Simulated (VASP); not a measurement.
Set up this calculation in VASP 6.6.1, as the native input.

```
Task                    : density of states
Functional              : PBE
Potentials or basis     : VASP PAW PBE potentials, release 64 (Ca_sv, F)
Cutoff                  : 520 eV
k mesh                  : 13 × 13 × 7
Occupations             : fermi-dirac, width 0.05 eV
Spin                    : no spin polarisation
Dipole correction       : no
k mesh for the DOS      : 20 × 20 × 11
Occupations for the DOS : tetrahedron
Further INCAR settings  : ALGO = Normal; EDIFF = 1e-07; NBANDS = 19
```

Crystal: CaF2 (CdI2 type).

```
CELL_PARAMETERS angstrom
3.60884 0.00000 0.00000
-1.80442 3.12534 0.00000
0.00000 0.00000 5.09027
ATOMIC_POSITIONS crystal
Ca 0.00000 0.00000 0.00000
F 0.33333 0.66667 0.18816
F 0.66667 0.33333 0.81184
```

These files were run (other wordings do the same):

POSCAR

```
CaF2
1.0
    3.6088355878      0.0000000000      0.0000000000
   -1.8044177939      3.1253432971      0.0000000000
    0.0000000000      0.0000000000      5.0902749424
Ca F
1 2
Direct
    0.0000000000      0.0000000000      0.0000000000
    0.3333333333      0.6666666667      0.1881620236
    0.6666666667      0.3333333333      0.8118379764
```

INCAR.step1

```
SYSTEM = CaF2
PREC = Accurate
ENCUT = 520
EDIFF = 1E-7
ISMEAR = -1
SIGMA = 0.05
LREAL = .False.
LASPH = .True.
NELM = 100
ALGO = Normal
ISIF = 2
LWAVE = .False.
LCHARG = .True.
GGA = PE
NBANDS = 19
```

KPOINTS.step1

```
Automatic mesh
0
Gamma
  13 13 7
  0 0 0
```

INCAR.step2

```
SYSTEM = CaF2
PREC = Accurate
ENCUT = 520
EDIFF = 1E-7
ISMEAR = -5
SIGMA = 0.05
LREAL = .False.
LASPH = .True.
NELM = 100
ALGO = Normal
ISIF = 2
LWAVE = .False.
LCHARG = .False.
GGA = PE
LORBIT = 11
NBANDS = 19
NEDOS = 1001
ICHARG = 11
```

KPOINTS.step2

```
Automatic mesh
0
Gamma
  20 20 11
  0 0 0
```

Potentials or basis: VASP PAW PBE potentials, release 64 (Ca_sv, F).

Run with:

```bash
$ cat potpaw_PBE.64/Ca_sv/POTCAR potpaw_PBE.64/F/POTCAR > POTCAR
$ cp INCAR.step1 INCAR
$ cp KPOINTS.step1 KPOINTS
$ mpirun -np 1 vasp_std > vasp.out
$ cp INCAR.step2 INCAR
$ cp KPOINTS.step2 KPOINTS
$ mpirun -np 1 vasp_std > vasp.out
```

Results of the run:

- Valence electrons inside the program's atomic spheres: Ca 8.13; F 6.11

Wall time 5.4 min on 1 thread of Intel(R) Xeon(R) Platinum 8259CL CPU @ 2.50GHz (Skylake/Cascade Lake), on a shared host, peak memory 0.51 GiB.
